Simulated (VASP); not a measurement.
Ni: single point with PBE

Ni:

```
Ni
1.0
     0.00000    1.75850    1.75850
     1.75850    0.00000    1.75850
     1.75850    1.75850    0.00000
Ni
1
Direct
  0.00000 0.00000 0.00000
```

```
Program                : VASP 6.6.1
Task                   : single point
Functional             : PBE
Potentials or basis    : VASP PAW PBE potentials, release 64 (Ni)
Cutoff                 : 600 eV
k mesh                 : 6 × 6 × 6
Occupations            : gaussian, width 0.1 eV
Spin                   : collinear spin, ferromagnetic start
Starting moments       : [2.0] μB
Dipole correction      : no
Further INCAR settings : ALGO = Normal; EDIFF = 1e-06; NBANDS = 15
```

The pressure is -0.7 GPa and the net moment is 0.64 μB per cell. The site moments are Ni +0.65 μB. The valence electrons inside the program's atomic spheres are Ni 9.31.

Levels at points of the mesh, in eV from the Fermi level:
Spin up:
| k point | band 2 | band 3 | band 4 | band 5 | band 6 | band 7 | band 8 | band 9 |
| --- | --- | --- | --- | --- | --- | --- | --- | --- |
| (0.00, 0.00, 0.00) | -2.32 | -2.32 | -2.32 | -1.19 | -1.19 | 23.90 | 27.74 | 27.74 |
| (0.50, 0.00, 0.00) | -2.32 | -2.32 | -0.51 | -0.51 | -0.13 | 5.80 | 22.39 | 24.83 |
| (0.50, 0.50, 0.00) | -4.07 | -0.48 | -0.37 | -0.37 | 2.61 | 9.34 | 14.98 | 14.98 |
Spin down:
| k point | band 3 | band 4 | band 5 | band 6 | band 7 | band 8 |
| --- | --- | --- | --- | --- | --- | --- |
| (0.00, 0.00, 0.00) | -1.58 | -1.58 | -0.54 | -0.54 | 23.71 | 27.71 |
| (0.50, 0.00, 0.00) | -1.67 | -0.22 | 0.27 | 0.27 | 6.21 | 22.21 |
| (0.50, 0.50, 0.00) | 0.20 | 0.49 | 0.49 | 2.54 | 9.60 | 14.97 |

Run time: 11 s on 1 thread of Intel Xeon 8481C (shared host), peak memory 0.13 GiB.

Caveat: the k points lie up to 0.52 Å⁻¹ apart.
